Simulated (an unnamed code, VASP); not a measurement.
## One calculation of HfSiO4, two programs

```
Hf Si O
1.0
    -3.32280    3.32280    3.00710
     3.32280   -3.32280    3.00710
     3.32280    3.32280   -3.00710
Hf Si O
2 2 8
Direct
  0.75000 0.25000 0.50000
  0.00000 0.00000 0.00000
  0.25000 0.75000 0.50000
  0.50000 0.50000 0.00000
  0.13474 0.31893 0.81581
  0.06893 0.75311 0.68419
  0.50311 0.31893 0.18419
  0.06893 0.38474 0.31581
  0.61526 0.93107 0.68419
  0.68107 0.86526 0.18419
  0.24689 0.93107 0.31581
  0.68107 0.49689 0.81581
```

Alike in both runs: functional PBE; k mesh 6 × 6 × 6; occupations gaussian, width 0.02 eV; no spin polarisation.

The unnamed code relaxed the structure, and its values are those at the end. VASP's run is a single point on that final structure, the one shown.

```csv
,VASP,unnamed code
version,VASP 6.6.1,unnamed code
potentials or method,"VASP PAW PBE potentials, release 64 (Hf_pv, Si, O)","scalar-relativistic, plane waves, PAW"
plane-wave cutoff (eV),600,420
valence electrons in the cell,76,108
```

```tsv
	VASP	unnamed code	unnamed code less VASP
gap on the k mesh at the Fermi level (eV)	5.27	5.33	+0.055
least direct gap on the mesh (eV)	5.60	5.65	+0.052
pressure (GPa)	-1.9	0.0	+1.86
rms of the force components (eV/Å)	0.086	0.001	-0.0850
```

With one functional, cell and mesh, what is left measures potentials, basis and numerics. VASP's potentials hold 76 valence electrons a cell and the unnamed code's 108, so a difference there can come from the potentials and not from the codes.

Spin-orbit coupling is off throughout.

Run times:

|  | unnamed code | VASP |
| --- | --- | --- |
| wall time | 79 s | not given |
| run on | 1 thread | 1 core |
| processor | Intel Xeon at 2.3 GHz | virtual AMD Turin |
| launch command | `dft run input.yaml --threads 1 --pin off --max-ram 2304MiB --backend cpu --events-out ev --progress --plain --runs-dir out` | `mpirun -np 1 vasp_std > vasp.out` |

Each run was timed once on a host shared with other jobs, which can slow it. The unnamed code's time covers its whole relaxation, of 6 steps. The unnamed code was a development build. These times show the scale of the cost.
